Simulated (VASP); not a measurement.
# SiC26 (a cell with a defect) in VASP: single point with PBE

Aim: the single point of SiC26 (a cell with a defect) with PBE.

All numbers are computed with VASP 6.6.1; they aren't measurements. Logs are shortened: lines on timing, memory, paths and dates and some standing lists are left out, and cuts for length are marked.

## Step 1: The cell of the first run

The cell holds a defect, 27 atoms: a = 6.526 Å, b = 6.526 Å, c = 9.367 Å, α = 69.61°, β = 69.61°, γ = 60.00°.

## Step 2: Single point, PBE

Contents of INCAR:

```
ALGO = Normal ; EDIFF = 1E-6
ENCUT = 520 ; GGA = PE
ISIF = 2 ; ISMEAR = 0
LASPH = True ; LCHARG = False
LREAL = Auto ; LWAVE = False
NBANDS = 73 ; NELM = 100
PREC = Accurate ; SIGMA = 0.1
```

Contents of KPOINTS:

```
k-points
0
Gamma
  4 4 4
```

Contents of POSCAR:

```
SiC26
1.0
    6.1662906811     -2.1360657508      0.0000000000
    1.2332581362     -6.4081972523      0.0000000000
    2.4665162724     -2.8480876677     -8.5756693636
Si C
1 26
Direct
    0.3745637661      0.6677095636      0.2448634516
    0.2016227447      0.5118614995      0.2346557353
    0.0710069930      0.2020776736      0.2507643321
    0.9079146908      0.9363877460      0.2511138092
    0.7856130992      0.6403856594      0.2461785676
    0.6402092946      0.3594057220      0.2587922768
    0.4951211685      0.0704609605      0.2397703215
    0.6741604940      0.1293046684      0.2509009978
    0.5543281944      0.8303296409      0.2346270495
    0.2573418766      0.2682091511      0.2401087207
    0.0996602427      0.9667216427      0.2586869789
    0.9626970098      0.6941353673      0.2461091852
    0.8370570322      0.3947838597      0.2511946192
    0.1748700899      0.5914857810      0.7530226186
    0.0319661682      0.3056776329      0.7531662808
    0.8890581573      0.0199851126      0.7532446420
    0.7462156547      0.7341934074      0.7533708129
    0.6034172176      0.4485630959      0.7531261673
    0.4605267517      0.1628459200      0.7532421932
    0.3176164038      0.8771038151      0.7532658649
    0.5080514066      0.9246938157      0.7534376299
    0.3653509485      0.6390586664      0.7530931670
    0.2224844718      0.3533352481      0.7530728770
    0.0795368281      0.0675956245      0.7532222531
    0.9366978515      0.7819113110      0.7532341472
    0.7938725359      0.4961344422      0.7532203874
    0.6510019886      0.2104626778      0.7531982317
```

Potentials or basis: VASP PAW PBE potentials, release 64 (Si, C).

Run with:

```bash
cat potpaw_PBE.64/Si/POTCAR potpaw_PBE.64/C/POTCAR > POTCAR
mpirun -np 1 vasp_std > vasp.out
```

OUTCAR:

```text
EDIFF = 1E-6
   ENCUT = 520
   GGA = PE
   ISIF = 2
   ISMEAR = 0
   LASPH = True
   LREAL = Auto
   NELM = 100
   PREC = Accurate

 ion  position               nearest neighbor table
   1  0.375  0.668  0.245-  11 1.89   6 1.89   9 1.90   2 1.90  12 2.60   5 2.60
   2  0.202  0.512  0.235-  12 1.41  10 1.43   1 1.90
   3  0.071  0.202  0.251-  13 1.41  11 1.43  10 1.44
   4  0.908  0.936  0.251-  11 1.39   8 1.41  12 1.45
   5  0.786  0.640  0.246-  12 1.36   9 1.41  13 1.45   1 2.60
   6  0.640  0.359  0.259-  13 1.39   8 1.43   1 1.89
   7  0.495  0.070  0.240-   9 1.43  10 1.44   8 1.44
   8  0.674  0.129  0.251-   4 1.41   6 1.43   7 1.44
   9  0.554  0.830  0.235-   5 1.41   7 1.43   1 1.90
  10  0.257  0.268  0.240-   2 1.43   7 1.44   3 1.44
  11  0.100  0.967  0.259-   4 1.39   3 1.43   1 1.89
  12  0.963  0.694  0.246-   5 1.36   2 1.41   4 1.45   1 2.60
  13  0.837  0.395  0.251-   6 1.39   3 1.41   5 1.45
  14  0.175  0.591  0.753-  25 1.42  22 1.42  23 1.42
  15  0.032  0.306  0.753-  24 1.42  26 1.42  23 1.42
  16  0.889  0.020  0.753-  25 1.42  27 1.42  24 1.42
  17  0.746  0.734  0.753-  25 1.42  26 1.42  21 1.42
  18  0.603  0.449  0.753-  27 1.42  22 1.42  26 1.42
  19  0.461  0.163  0.753-  27 1.42  23 1.42  21 1.42
  20  0.318  0.877  0.753-  22 1.42  24 1.42  21 1.42
  21  0.508  0.925  0.753-  19 1.42  20 1.42  17 1.42
  22  0.365  0.639  0.753-  20 1.42  18 1.42  14 1.42
  23  0.222  0.353  0.753-  19 1.42  15 1.42  14 1.42
  24  0.080  0.068  0.753-  15 1.42  16 1.42  20 1.42
  25  0.937  0.782  0.753-  16 1.42  17 1.42  14 1.42
  26  0.794  0.496  0.753-  15 1.42  18 1.42  17 1.42
  27  0.651  0.210  0.753-  19 1.42  16 1.42  18 1.42

  LATTYP: Found a trigonal (rhomboedric) cell.
 ALAT       =     9.3668250181
 COS(alpha) =     0.7573103810

  Lattice vectors:

 A1 = (  -3.6997744087,  -0.7120219169,  -8.5756693636)
 A2 = (   1.2332581362,   3.5601095846,  -8.5756693636)
 A3 = (   2.4665162724,  -2.8480876677,  -8.5756693636)

Analysis of symmetry for initial positions (statically):
=====================================================================
 Subroutine PRICEL returns:
 Original cell was already a primitive cell.

 Routine SETGRP: Setting up the symmetry group for a
 trigonal (rhombohedral) supercell.

 Subroutine GETGRP returns: Found  1 space group operations
 (whereof  1 operations were pure point group operations)
 out of a pool of 12 trial point group operations.

The static configuration has the point symmetry C_1 .

Analysis of symmetry for dynamics (positions and initial velocities):
=====================================================================
 Subroutine PRICEL returns:
 Original cell was already a primitive cell.

 Routine SETGRP: Setting up the symmetry group for a
 trigonal (rhombohedral) supercell.

 Subroutine GETGRP returns: Found  1 space group operations
 (whereof  1 operations were pure point group operations)
 out of a pool of 12 trial point group operations.

The dynamic configuration has the point symmetry C_1 .

 Subroutine INISYM returns: Found  1 space group operations
 (whereof  1 operations are pure point group operations),
 and found     1 'primitive' translations

----------------------------------------------------------------------------------------

                                     Primitive cell

  volume of cell :     316.2749

  direct lattice vectors                    reciprocal lattice vectors
     6.166290681 -2.136065751  0.000000000     0.173755768  0.033439313  0.038869658
     1.233258136 -6.408197252  0.000000000    -0.057918589 -0.167196565  0.038869658
     2.466516272 -2.848087668 -8.575669364     0.000000000  0.000000000 -0.116608973

  length of vectors
     6.525788662  6.525788662  9.366825018     0.181163199  0.181163199  0.116608973

  position of ions in fractional coordinates (direct lattice)
     0.374563766  0.667709564  0.244863452
     0.201622745  0.511861500  0.234655735
     0.071006993  0.202077674  0.250764332
     0.907914691  0.936387746  0.251113809
     0.785613099  0.640385659  0.246178568
     0.640209295  0.359405722  0.258792277
[... 19 lines left out ...]
     0.793872536  0.496134442  0.753220387
     0.651001989  0.210462678  0.753198232

  ion indices of the primitive-cell ions
   primitive index   ion index
                 1           1
                 2           2
                 3           3
                 4           4
                 5           5
                 6           6
[... 19 lines left out ...]
                26          26
                27          27

----------------------------------------------------------------------------------------

 KPOINTS: k-points

Automatic generation of k-mesh.
 Grid dimensions read from file:
 generate k-points for:    4    4    4

 Generating k-lattice:

  Cartesian coordinates                     Fractional coordinates (reciprocal lattice)
     0.043438942  0.008359828  0.009717414     0.250000000  0.000000000  0.000000000
    -0.014479647 -0.041799141  0.009717414     0.000000000  0.250000000 -0.000000000
     0.000000000  0.000000000 -0.029152243     0.000000000  0.000000000  0.250000000

  Length of vectors
     0.045290800  0.045290800  0.029152243

  Shift w.r.t. Gamma in fractional coordinates (k-lattice)
     0.000000000  0.000000000  0.000000000

 Subroutine IBZKPT returns following result:
 ===========================================

 Found     36 irreducible k-points:

 Following reciprocal coordinates:
            Coordinates               Weight
  0.000000  0.000000  0.000000      1.000000
  0.250000  0.000000  0.000000      2.000000
 -0.000000  0.250000  0.000000      2.000000
 -0.250000 -0.250000 -0.250000      2.000000
  0.500000  0.000000  0.000000      1.000000
 -0.000000  0.500000  0.000000      1.000000
[... 16 lines left out ...]
  0.000000  0.000000  0.250000      2.000000
  0.500000  0.000000  0.250000      2.000000
 [... further k-points ...]
   k-points           NKPTS =     36   k-points in BZ     NKDIM =     36   number of bands    NBANDS=     73
   number of dos      NEDOS =    301   number of ions     NIONS =     27
   total plane-waves  NPLWV = 175000
   dimension x,y,z NGX =    50 NGY =   50 NGZ =   70
   dimension x,y,z NGXF=   100 NGYF=  100 NGZF=  140
   ions per type =               1  26
   NGX,Y,Z   is equivalent  to a cutoff of  12.74, 12.74, 12.42 a.u.
   NGXF,Y,Z  is equivalent  to a cutoff of  25.48, 25.48, 24.85 a.u.
 SYSTEM =  unknown system
   PREC   = accura    normal or accurate (medium, high low for compatibility)
   ISTART =      0    job   : 0-new  1-cont  2-samecut
   ICHARG =      2    charge: 1-file 2-atom 10-const
   ISPIN  =      1    spin polarized calculation?
   LNONCOLLINEAR =      F non collinear calculations
   LSORBIT =      F    spin-orbit coupling
   LASPH  =      T    aspherical Exc in radial PAW
   ENCUT  =  520.0 eV  38.22 Ry    6.18 a.u.  12.13 12.13 17.42*2*pi/ulx,y,z
   NELM   =    100;   NELMIN=  2; NELMDL= -5     # of ELM steps
   EDIFF  = 0.1E-05   stopping-criterion for ELM
   LREAL  =      T    real-space projection
   EDIFFG = 0.1E-04   stopping-criterion for IOM
   NSW    =      0    number of steps for IOM
   IBRION =     -1    ionic relax: 0-MD 1-quasi-New 2-CG
   NFREE  =      0    steps in history (QN), initial steepest desc. (CG)
   ISIF   =      2    stress and relaxation
   ISYM   =      2    0-nonsym 1-usesym 2-fastsym
   POTIM  = 0.5000    time-step for ionic-motion
   TEBEG  =    0.0;   TEEND  =   0.0 temperature during run
   PSTRESS=    0.0 pullay stress
   NELECT =     108.0000    total number of electrons
   NUPDOWN=      -1.0000    fix difference up-down
   EMIN   =  10.00;   EMAX   =-10.00  energy-range for DOS
   EFERMI =   0.00;   METHOD = LEGACY
   ISMEAR =     0;   SIGMA  =   0.10  broadening in eV -4-tet -1-fermi 0-gaus
   EFERMI_NEDOS =   21; number of points for ismear=-14 and -15
   IALGO  =     38    algorithm
   IMIX   =      4    mixing-type and parameters
     AMIX     =   0.40;   BMIX     =  1.00
     AMIX_MAG =   1.60;   BMIX_MAG =  1.00
  volume/ion in A,a.u.               =      11.71        79.05
  Fermi-wavevector in a.u.,A,eV,Ry     =   1.144268  2.162354 17.814787  1.309350
  Thomas-Fermi vector in A             =   2.280961
   LORBIT       =      0    0 simple, 1 ext, 2 COOP (PROOUT), +10 PAW based schemes
   GGA     = PE    functional components
   LHFCALC =     F    Hartree Fock is set to
   AEXX    =    0.0000 exact exchange contribution
   IVDW    =     0    specifies the selected vdW correction
   LEPSILON=     F    determine dielectric tensor
   LRPA    =     F    only Hartree local field effects (RPA)
 non-spin polarized calculation
 Gauss-broadening in eV      SIGMA  =   0.10
  energy-cutoff  :      520.00
  volume of cell :      316.27
 maximum number of plane-waves:      8542
 NGX is ok and might be reduce to    50

 number of electron     107.9999999 magnetization

 Free energy of the ion-electron system (eV)
  ---------------------------------------------------
  ext. energy  EPLUGINS =         0.00000000
  ---------------------------------------------------
  free energy    TOTEN  =      -240.41641384 eV

  energy without entropy =     -240.41632029  energy(sigma->0) =     -240.41636707

 E-fermi :   2.3042     XC(G=0):  -8.6792

 val. band max:        2.0915364350   @ k =  -0.0000   0.5000   0.0000
 cond. band min:       2.5103674087   @ k =  -0.0000   0.5000   0.5000
 fundamental gap:      0.4188309738
 Fermi energy:         2.3041935309

 k-point     1 :       0.0000    0.0000    0.0000
  band No.  band energies     occupation
      1     -16.7039      2.00000
      2     -16.1057      2.00000
      3     -13.4080      2.00000
      4     -13.4063      2.00000
      5     -13.4053      2.00000
      6     -13.4042      2.00000
[... 58 lines left out ...]
     65       7.1817      0.00000
     66       7.2124      0.00000

 k-point     2 :       0.2500    0.0000    0.0000
  band No.  band energies     occupation
      1     -16.4931      2.00000
      2     -15.9577      2.00000
      3     -14.8260      2.00000
      4     -14.1333      2.00000
      5     -14.0090      2.00000
      6     -14.0072      2.00000
[... 1576 lines left out ...]
     65       7.9647      0.00000
     66       8.0599      0.00000

 [... further k-points ...]

 [bands above 66 left out]

------------------------ aborting loop because EDIFF is reached ----------------------------------------

  FORCE on cell =-STRESS in cart. coord.  units (eV):
  Direction    XX          YY          ZZ          XY          YZ          ZX
  --------------------------------------------------------------------------------------
  -------------------------------------------------------------------------------------
  Total       26.6103831    -15.9514594      0.1439053     -0.8603775     -0.0173326     -0.0096024
  in kB      134.8022185    -80.8065074      0.7289919     -4.3584789     -0.0878030     -0.0486435
  external PRESSURE =      18.2415677 kB  Pullay stress =       0.0000000 kB

 VOLUME and BASIS-vectors are now :
 -----------------------------------------------------------------------------
  energy-cutoff  :      520.00
  volume of cell :      316.27
      direct lattice vectors                 reciprocal lattice vectors
     6.166290681 -2.136065751  0.000000000     0.173755768  0.033439313  0.038869658
     1.233258136 -6.408197252  0.000000000    -0.057918589 -0.167196565  0.038869658
     2.466516272 -2.848087668 -8.575669364     0.000000000  0.000000000 -0.116608973

 POSITION                                       TOTAL-FORCE (eV/Angst)
 -----------------------------------------------------------------------------------
      3.73709     -5.77630     -2.09987         0.002635     -0.001297      0.093854
      2.45330     -4.37911     -2.01233         0.030149      0.027096      0.461413
      1.30558     -2.16083     -2.15047         0.028240      0.025725     -0.020479
      7.37265     -8.65512     -2.15347         0.005215      0.044761      0.038574
      6.24128     -6.48298     -2.11115         0.004590      0.088151     -0.124632
      5.02927     -4.40773     -2.21932        -0.074226      0.027516     -0.438466
[... 19 lines left out ...]
      7.36494     -7.02033     -6.45937         0.002822     -0.005971      0.004046
      6.13160     -4.88444     -6.45918        -0.002189      0.005199      0.001204
 -----------------------------------------------------------------------------------
    total drift:                               -0.003195      0.030568     -0.000605

  FREE ENERGIE OF THE ION-ELECTRON SYSTEM (eV)
  ---------------------------------------------------
  free  energy   TOTEN  =      -240.4164138368 eV

  energy  without entropy=     -240.4163202949  energy(sigma->0) =     -240.41636707
```

Run time: 45 min. Hardware: 1 thread of Intel Xeon 8259CL, shared host; peak memory 0.72 GiB.

Results:

```yaml
Free_energy: -240.4164 eV
Pressure: 1.8 GPa
Largest_force: 0.467 eV/Å
Band_gap_on_the_k_mesh: 0.42 eV
```

Forces on the atoms (eV/Å):
```
Si   0.003 -0.001  0.094
C    0.030  0.027  0.461
C    0.028  0.026 -0.020
C    0.005  0.045  0.039
C    0.005  0.088 -0.125
C   -0.074  0.028 -0.438
C   -0.001  0.045 -0.007
C   -0.022 -0.025  0.008
C   -0.021 -0.034  0.465
C    0.003 -0.025  0.056
C    0.084 -0.027 -0.436
C   -0.014 -0.092 -0.139
C   -0.019 -0.057  0.052
C    0.005  0.008  0.002
C    0.005  0.001 -0.005
C   -0.008  0.004  0.004
C    0.000 -0.008 -0.002
C   -0.004  0.008  0.000
C    0.002  0.000 -0.006
C    0.002 -0.004  0.001
C   -0.006  0.002 -0.001
C   -0.001 -0.003  0.002
C    0.002 -0.005 -0.006
C   -0.003  0.004 -0.002
C    0.000  0.000 -0.003
C    0.003 -0.006  0.004
C   -0.002  0.005  0.001
```

Stress tensor (GPa, compression positive):
```
13.48 -0.44  0.00
-0.44 -8.08 -0.01
 0.00 -0.01  0.07
```
